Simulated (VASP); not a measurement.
Write the native input for VASP 6.6.1 that does the following.

```
Task                   : single point
Functional             : PBEsol
Potentials or basis    : VASP PAW PBE potentials, release 64 (Cd, I)
Cutoff                 : 500 eV
k mesh                 : 6 × 6 × 4
Occupations            : gaussian, width 0.01 eV
Spin                   : no spin polarisation
Dipole correction      : no
Further INCAR settings : ALGO = Normal; EDIFF = 1e-06; NBANDS = 20
```

The structure of CdI2 lies in POSCAR:

```
CdI2
1.0
    4.1784024353      0.0000000000      0.0000000000
   -2.0892012177      3.6186026562      0.0000000000
    0.0000000000      0.0000000000      7.0245434938
Cd I
1 2
Direct
    0.0000000000      0.0000000000      0.0000000000
    0.3333333333      0.6666666667      0.2452515291
    0.6666666667      0.3333333333      0.7547484709
```

This cell differs from its parent crystal: in-plane strain -0.01, then relaxed in part.

One way to write it, as run:

INCAR

```
SYSTEM = CdI2
  PREC = Accurate
  ENCUT = 500
  EDIFF = 1E-6
  ISMEAR = 0
  SIGMA = 0.01
  LREAL = .FALSE.
  LASPH = .TRUE.
  NELM = 120
  ALGO = Normal
  ISIF = 2
  LWAVE = .FALSE.
  LCHARG = .FALSE.
  GGA = PS
  NBANDS = 20
  GGA_COMPAT = .FALSE.
```

KPOINTS

```
regular mesh
0
G
  6 6 4
  0 0 0
```

Potentials or basis: VASP PAW PBE potentials, release 64 (Cd, I).

The run is started by

```bash
$ cat potpaw_PBE.64/Cd/POTCAR potpaw_PBE.64/I/POTCAR > POTCAR
$ mpirun -np 1 vasp_std > vasp.out
```

It gave:

- Pressure: 0.5 GPa
- Largest force: 0.028 eV/Å
- Band gap on the k mesh: 2.25 eV (least direct gap 2.56 eV)

Caveat: the cell differs from its parent crystal (in-plane strain -0.01, then relaxed in part); the PAW data sets were made with another functional, which shifts forces and pressure a little; spin-orbit coupling is left out, which moves the levels of the heavy elements; this functional lacks dispersion, which binds layers or chains, so the pressure and a relaxed spacing across them are unreliable.

Wall time 67 s on 1 thread of Intel Xeon 8259CL (shared host), peak memory 0.23 GiB.
